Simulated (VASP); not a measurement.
# VN2 (I4/mcm) in VASP: notebook

Runs on VN2. Level: PBEsol. Tasks: relaxation of shape and atoms at fixed volume, relaxation of cell and atoms.

Everything below comes from runs of VASP 6.6.1. Logs are shortened: lines on timing, memory, paths and dates and some standing lists are left out, and cuts for length are marked.

## Step 1: The cell of the first run

It takes space group I4/mcm (No. 140, tetragonal). Conventional cell: a = 4.218 Å, b = 4.218 Å, c = 4.861 Å, α = 90.00°, β = 90.00°, γ = 90.00°. Within 3.0 Å of V (site symmetry 422) lie 16 N at 2.09 to 2.90 Å and 6 V at 2.43 to 2.98 Å. N (site symmetry m2m) has 1 N at 1.36 Å within 1.8 Å.

## Step 2: Relaxation of shape and atoms at fixed volume, PBEsol (7.21 Å³/atom)

File INCAR:

```
SYSTEM = VN2
PREC     = Accurate       ! precision mode
ENCUT    = 600            ! plane-wave cutoff, eV
EDIFF    = 1E-6           ! SCF threshold, eV
ISMEAR   = 0              ! smearing method
SIGMA    = 0.1            ! smearing width, eV
LREAL    = .False.        ! projectors in reciprocal space
LASPH    = .True.         ! aspherical terms in the spheres
NELM     = 100            ! most SCF steps
ALGO     = Normal         ! electronic algorithm
ISIF     = 4              ! what is computed and relaxed
LWAVE    = .False.        ! write WAVECAR
LCHARG   = .False.        ! write CHGCAR
GGA      = PS             ! functional
IBRION   = 2              ! ionic algorithm
NSW      = 50             ! ionic steps
EDIFFG   = -0.01          ! ionic threshold
```

File KPOINTS:

```
regular mesh
0
Gamma
  12 12 12
  0 0 0
```

File POSCAR:

```
VN2
1.0
   -2.1088027231      2.1088027231      2.4304789439
    2.1088027231     -2.1088027231      2.4304789439
    2.1088027231      2.1088027231     -2.4304789439
V N
2 4
Direct
    0.2500000000      0.2500000000      0.0000000000
    0.7500000000      0.7500000000      0.0000000000
    0.1142608421      0.6142608421      0.7285216842
    0.6142608421      0.8857391579      0.5000000000
    0.8857391579      0.3857391579      0.2714783158
    0.3857391579      0.1142608421      0.5000000000
```

Potentials or basis: VASP PAW PBE potentials, release 64 (V_sv, N).

The run is started by

```console
cat potpaw_PBE.64/V_sv/POTCAR potpaw_PBE.64/N/POTCAR > POTCAR
mpirun -np 1 vasp_std > vasp.out
```

OUTCAR:

```text
SYSTEM = VN2
   PREC = Accurate
   ENCUT = 600
   EDIFF = 1E-6
   ISMEAR = 0
   LREAL = .False.
   LASPH = .True.
   NELM = 100
   ISIF = 4
   GGA = PS
   IBRION = 2
   NSW = 50
   EDIFFG = -0.01

 ion  position               nearest neighbor table
   1  0.250  0.250  0.000-   5 2.09   3 2.09   6 2.09   6 2.09   4 2.09   4 2.09   3 2.09   5 2.09
                             2 2.43   2 2.43
   2  0.750  0.750  0.000-   5 2.09   3 2.09   4 2.09   4 2.09   6 2.09   6 2.09   5 2.09   3 2.09
                             1 2.43   1 2.43
   3  0.114  0.614  0.729-   5 1.36   1 2.09   2 2.09   2 2.09   1 2.09
   4  0.614  0.886  0.500-   6 1.36   2 2.09   1 2.09   2 2.09   1 2.09
   5  0.886  0.386  0.271-   3 1.36   2 2.09   1 2.09   2 2.09   1 2.09
   6  0.386  0.114  0.500-   4 1.36   1 2.09   2 2.09   1 2.09   2 2.09

  LATTYP: Found a body centered tetragonal cell.
 ALAT       =     4.2176054462
 C/A-ratio  =     1.1525397408

  Lattice vectors:

 A1 = (  -2.1088027231,   2.1088027231,   2.4304789439)
 A2 = (   2.1088027231,  -2.1088027231,   2.4304789439)
 A3 = (   2.1088027231,   2.1088027231,  -2.4304789439)

Analysis of symmetry for initial positions (statically):
=====================================================================
 Subroutine PRICEL returns:
 Original cell was already a primitive cell.

 Routine SETGRP: Setting up the symmetry group for a
 body centered tetragonal supercell.

 Subroutine GETGRP returns: Found 16 space group operations
 (whereof  8 operations were pure point group operations)
 out of a pool of 16 trial point group operations.

The static configuration has the point symmetry C_4h.
 The point group associated with its full space group is D_4h.

Analysis of symmetry for dynamics (positions and initial velocities):
=====================================================================
 Subroutine PRICEL returns:
 Original cell was already a primitive cell.

 Routine SETGRP: Setting up the symmetry group for a
 body centered tetragonal supercell.

 Subroutine GETGRP returns: Found 16 space group operations
 (whereof  8 operations were pure point group operations)
 out of a pool of 16 trial point group operations.

The dynamic configuration has the point symmetry C_4h.
 The point group associated with its full space group is D_4h.

 Subroutine INISYM returns: Found 16 space group operations
 (whereof  8 operations are pure point group operations),
 and found     1 'primitive' translations

----------------------------------------------------------------------------------------

                                     Primitive cell

  volume of cell :      43.2338

  direct lattice vectors                    reciprocal lattice vectors
    -2.108802723  2.108802723  2.430478944     0.000000000  0.237101363  0.205720770
     2.108802723 -2.108802723  2.430478944     0.237101363  0.000000000  0.205720770
     2.108802723  2.108802723 -2.430478944     0.237101363  0.237101363  0.000000000

  length of vectors
     3.847249114  3.847249114  3.847249114     0.313907776  0.313907776  0.335311963

  position of ions in fractional coordinates (direct lattice)
     0.250000000  0.250000000  0.000000000
     0.750000000  0.750000000  0.000000000
     0.114260842  0.614260842  0.728521684
     0.614260842  0.885739158  0.500000000
     0.885739158  0.385739158  0.271478316
     0.385739158  0.114260842  0.500000000

  ion indices of the primitive-cell ions
   primitive index   ion index
                 1           1
                 2           2
                 3           3
                 4           4
                 5           5
                 6           6

----------------------------------------------------------------------------------------

 KPOINTS: regular mesh

Automatic generation of k-mesh.
 Grid dimensions read from file:
 generate k-points for:   12   12   12

 Generating k-lattice:

  Cartesian coordinates                     Fractional coordinates (reciprocal lattice)
     0.000000000  0.019758447  0.017143398     0.083333333  0.000000000 -0.000000000
     0.019758447  0.000000000  0.017143398     0.000000000  0.083333333 -0.000000000
     0.019758447  0.019758447  0.000000000     0.000000000  0.000000000  0.083333333

  Length of vectors
     0.026158981  0.026158981  0.027942664

  Shift w.r.t. Gamma in fractional coordinates (k-lattice)
     0.000000000  0.000000000  0.000000000

 Subroutine IBZKPT returns following result:
 ===========================================

 Found    163 irreducible k-points:

 Following reciprocal coordinates:
            Coordinates               Weight
  0.000000  0.000000  0.000000      1.000000
  0.083333 -0.000000  0.000000      8.000000
  0.166667  0.000000 -0.000000      8.000000
  0.250000 -0.000000  0.000000      8.000000
  0.333333  0.000000 -0.000000      8.000000
  0.416667 -0.000000  0.000000      8.000000
[... 16 lines left out ...]
  0.500000  0.166667 -0.000000     16.000000
 -0.416667  0.166667 -0.000000     16.000000
 [... further k-points ...]
   k-points           NKPTS =    163   k-points in BZ     NKDIM =    163   number of bands    NBANDS=     27
   number of dos      NEDOS =    301   number of ions     NIONS =      6
   total plane-waves  NPLWV =  32768
   dimension x,y,z NGX =    32 NGY =   32 NGZ =   32
   dimension x,y,z NGXF=    64 NGYF=   64 NGZF=   64
   ions per type =               2   4
   NGX,Y,Z   is equivalent  to a cutoff of  13.83, 13.83, 13.83 a.u.
   NGXF,Y,Z  is equivalent  to a cutoff of  27.66, 27.66, 27.66 a.u.
 SYSTEM =  VN2
   PREC   = accura    normal or accurate (medium, high low for compatibility)
   ISTART =      0    job   : 0-new  1-cont  2-samecut
   ICHARG =      2    charge: 1-file 2-atom 10-const
   ISPIN  =      1    spin polarized calculation?
   LNONCOLLINEAR =      F non collinear calculations
   LSORBIT =      F    spin-orbit coupling
   LASPH  =      T    aspherical Exc in radial PAW
   ENCUT  =  600.0 eV  44.10 Ry    6.64 a.u.   7.68  7.68  7.68*2*pi/ulx,y,z
   NELM   =    100;   NELMIN=  2; NELMDL= -5     # of ELM steps
   EDIFF  = 0.1E-05   stopping-criterion for ELM
   LREAL  =      F    real-space projection
   EDIFFG = -.1E-01   stopping-criterion for IOM
   NSW    =     50    number of steps for IOM
   IBRION =      2    ionic relax: 0-MD 1-quasi-New 2-CG
   NFREE  =      1    steps in history (QN), initial steepest desc. (CG)
   ISIF   =      4    stress and relaxation
   ISYM   =      2    0-nonsym 1-usesym 2-fastsym
   POTIM  = 0.5000    time-step for ionic-motion
   TEBEG  =    0.0;   TEEND  =   0.0 temperature during run
   PSTRESS=    0.0 pullay stress
   NELECT =      46.0000    total number of electrons
   NUPDOWN=      -1.0000    fix difference up-down
   EMIN   =  10.00;   EMAX   =-10.00  energy-range for DOS
   EFERMI =   0.00;   METHOD = LEGACY
   ISMEAR =     0;   SIGMA  =   0.10  broadening in eV -4-tet -1-fermi 0-gaus
   EFERMI_NEDOS =   21; number of points for ismear=-14 and -15
   IALGO  =     38    algorithm
   IMIX   =      4    mixing-type and parameters
     AMIX     =   0.40;   BMIX     =  1.00
     AMIX_MAG =   1.60;   BMIX_MAG =  1.00
  volume/ion in A,a.u.               =       7.21        48.63
  Fermi-wavevector in a.u.,A,eV,Ry     =   1.671294  3.158288 38.004115  2.793224
  Thomas-Fermi vector in A             =   2.756642
   LORBIT       =      0    0 simple, 1 ext, 2 COOP (PROOUT), +10 PAW based schemes
   GGA     = PS    functional components
   LHFCALC =     F    Hartree Fock is set to
   AEXX    =    0.0000 exact exchange contribution
   IVDW    =     0    specifies the selected vdW correction
   LEPSILON=     F    determine dielectric tensor
   LRPA    =     F    only Hartree local field effects (RPA)
 conjugate gradient relaxation of ions
 non-spin polarized calculation
 Gauss-broadening in eV      SIGMA  =   0.10
  energy-cutoff  :      600.00
  volume of cell :       43.23
 maximum number of plane-waves:      1466
   NGX = 15   NGY = 15   NGZ = 15

--------------------------------------- Ionic step        1  -------------------------------------------

 number of electron      46.0000003 magnetization

 Free energy of the ion-electron system (eV)
  ---------------------------------------------------
  ext. energy  EPLUGINS =         0.00000000
  ---------------------------------------------------
  free energy    TOTEN  =       -56.93999019 eV

  energy without entropy =      -56.92861238  energy(sigma->0) =      -56.93430128

------------------------ aborting loop because EDIFF is reached ----------------------------------------

  FORCE on cell =-STRESS in cart. coord.  units (eV):
  Direction    XX          YY          ZZ          XY          YZ          ZX
  --------------------------------------------------------------------------------------
  -------------------------------------------------------------------------------------
  Total        3.5205718      3.5205718      2.9538402      0.0000000      0.0000000      0.0000000
  in kB      130.4668052    130.4668052    109.4646315      0.0000000      0.0000000      0.0000000
  external PRESSURE =     123.4660807 kB  Pullay stress =       0.0000000 kB
[... 145 lines left out ...]
  energy  without entropy=      -56.9327924643  energy(sigma->0) =      -56.93850531

--------------------------------------- Ionic step        5  -------------------------------------------

 number of electron      46.0000003 magnetization

 Free energy of the ion-electron system (eV)
  ---------------------------------------------------
  ext. energy  EPLUGINS =         0.00000000
  ---------------------------------------------------
  free energy    TOTEN  =       -56.94428740 eV

  energy without entropy =      -56.93293542  energy(sigma->0) =      -56.93861141

 E-fermi :  12.4185     XC(G=0): -14.2614

 val. band max:       12.4130738711   @ k =   0.3333   0.2500  -0.0000
 cond. band min:      12.4202256903   @ k =  -0.3333   0.3333   0.0000
 fundamental gap:      0.0071518192
 Fermi energy:        12.4185223554

 k-point     1 :       0.0000    0.0000    0.0000
  band No.  band energies     occupation
      1     -52.9787      2.00000
      2     -52.7574      2.00000
      3     -27.3078      2.00000
      4     -26.9449      2.00000
      5     -26.9449      2.00000
      6     -26.9398      2.00000
[... 709 lines left out ...]
     26      13.5082      0.00000
     27      14.0978      0.00000

 [... further k-points ...]

------------------------ aborting loop because EDIFF is reached ----------------------------------------

  FORCE on cell =-STRESS in cart. coord.  units (eV):
  Direction    XX          YY          ZZ          XY          YZ          ZX
  --------------------------------------------------------------------------------------
  -------------------------------------------------------------------------------------
  Total        3.1696416      3.1696416      3.1489135      0.0000000      0.0000000      0.0000000
  in kB      117.4618885    117.4618885    116.6937363      0.0000000      0.0000000      0.0000000
  external PRESSURE =     117.2058378 kB  Pullay stress =       0.0000000 kB
[... 21 lines left out ...]
  FREE ENERGIE OF THE ION-ELECTRON SYSTEM (eV)
  ---------------------------------------------------
  free  energy   TOTEN  =       -56.9442873974 eV

  energy  without entropy=      -56.9329354207  energy(sigma->0) =      -56.93861141

 reached required accuracy - stopping structural energy minimisation
```

Run time: 5.2 min. Hardware: 1 thread of AMD EPYC 9R45 (Zen 5), shared host; peak memory 0.3 GiB.

What came out:

```
Free energy                  : -56.9443 eV
Energy gained by relaxing    : 0.7 meV/atom
Ionic steps                  : 5
Pressure after relaxing      : 11.7 GPa
Largest force after relaxing : 0.005 eV/Å
Band gap on the k mesh       : zero (bands 23 and 24 overlap by 0.43 eV)
```

Forces in eV/Å, atoms in the order of the input:
```
V    0.000  0.000  0.000
V    0.000  0.000  0.000
N    0.003  0.003  0.000
N   -0.003  0.003  0.000
N   -0.003 -0.003  0.000
N    0.003 -0.003  0.000
```

Stress tensor (GPa, compression positive):
```
11.75  0.00  0.00
 0.00 11.75  0.00
 0.00  0.00 11.67
```

Step by step:
```csv
step,energy change (eV),largest force (eV/Å),pressure (GPa),volume (Å³)
1,0.0000,0.3342,12.35,43.23
2,0.0077,0.5479,10.65,43.23
3,-0.0042,0.0090,11.71,43.23
4,-0.0042,0.0023,11.79,43.23
5,-0.0043,0.0046,11.72,43.23
```

Final structure:
```
CELL_PARAMETERS angstrom
-2.11074 2.11074 2.42602
2.11074 -2.11074 2.42602
2.11074 2.11074 -2.42602
ATOMIC_POSITIONS crystal
V 0.25000 0.25000 0.00000
V 0.75000 0.75000 0.00000
N 0.11520 0.61520 0.73039
N 0.61520 0.88480 0.50000
N 0.88480 0.38480 0.26961
N 0.38480 0.11520 0.50000
```

Caveat: the PAW data sets were made with another functional, which shifts forces and pressure a little; the run has no spin polarisation. With open d or f shells a metallic result of PBEsol can be an artefact of self-interaction; +U or a hybrid may open a gap.

## Step 3: Relaxation of cell and atoms, PBEsol

This run uses another cell than the first one, of 7.43 Å³/atom.

File INCAR:

```
SYSTEM = VN2
PREC = Accurate
ENCUT = 600
EDIFF = 1E-6
ISMEAR = 0
SIGMA = 0.1
LREAL = .False.
LASPH = .True.
NELM = 80
ALGO = Normal
ISIF = 3
LWAVE = .False.
LCHARG = .False.
GGA = PS
IBRION = 2
NSW = 100
EDIFFG = -0.005
```

KPOINTS is that of step 2.

File POSCAR:

```
VN2
1.0
   -2.1277737171      2.1277737171      2.4631892457
    2.1277737171     -2.1277737171      2.4631892457
    2.1277737171      2.1277737171     -2.4631892457
V N
2 4
Direct
    0.2500000000      0.2500000000      0.0000000000
    0.7500000000      0.7500000000      0.0000000000
    0.1142592876      0.6142592876      0.7285185752
    0.6142592876      0.8857407124      0.5000000000
    0.8857407124      0.3857407124      0.2714814248
    0.3857407124      0.1142592876      0.5000000000
```

Potentials or basis: VASP PAW PBE potentials, release 64 (V_sv, N).

The run is started by

```console
cat potpaw_PBE.64/V_sv/POTCAR potpaw_PBE.64/N/POTCAR > POTCAR
mpirun -np 1 vasp_std > vasp.out
```

Wall time 7.6 min (1 thread of AMD EPYC 9R45 (Zen 5), shared host); peak memory 0.3 GiB.

The run converged. Its results:

```
Free energy                           : -56.9980 eV
Relaxed volume                        : 7.44 Å³/atom
Relaxed cell                          : a = 3.888 Å, b = 3.888 Å, c = 3.888 Å, α = 113.51°, β = 113.51°, γ = 101.66°
Space group after relaxing (to 0.1 Å) : I4/mcm (No. 140)
Energy gained by relaxing             : 0.2 meV/atom
Ionic steps                           : 8
Pressure after relaxing               : 0.0 GPa
Band gap on the k mesh                : zero (bands 23 and 24 overlap by 0.42 eV)
```

Stress tensor (GPa, compression positive):
```
 0.07  0.00  0.00
 0.00  0.07  0.00
 0.00  0.00 -0.01
```

Step by step:
```csv
step,energy change (eV),largest force (eV/Å),pressure (GPa),volume (Å³)
1,0.0000,0.1004,0.34,44.61
2,0.0001,0.1827,-1.09,44.71
3,-0.0012,0.0416,-0.31,44.66
4,-0.0014,0.0089,0.23,44.59
5,-0.0015,0.0051,0.08,44.61
6,-0.0015,0.0070,0.04,44.61
7,-0.0015,0.0061,0.01,44.62
8,-0.0015,0.0010,0.05,44.62
```

Final structure:
```xyz
6
Lattice="-2.1313 2.1313 2.4557 2.1313 -2.1313 2.4557 2.1313 2.1313 -2.4557" Properties=species:S:1:pos:R:3 pbc="T T T"
V     0.0000    0.0000    1.2278
V     0.0000    0.0000    3.6835
N     2.6194    0.4881    0.0000
N     1.6432    0.4881    2.4557
N    -0.4881    1.6432    2.4557
N     0.4881    1.6432    0.0000
```

Levels at points of the mesh, in eV from the Fermi level:
```tsv
k point	band 20	band 21	band 22	band 23	band 24	band 25	band 26	band 27
(0.00, 0.00, 0.00)	-3.09	-2.80	-2.72	-2.72	0.79	0.95	0.95	1.43
(0.50, 0.00, 0.00)	-3.53	-3.31	-3.31	0.17	0.17	0.77	0.77	1.11
(0.50, 0.50, 0.00)	-4.76	-2.92	-2.75	-1.43	0.01	0.84	1.16	1.98
(0.50, 0.50, 0.50)	-2.19	-2.19	-0.30	-0.21	-0.15	-0.05	0.02	1.99
```

Caveat: the PAW data sets were made with another functional, which shifts forces and pressure a little; the run has no spin polarisation.
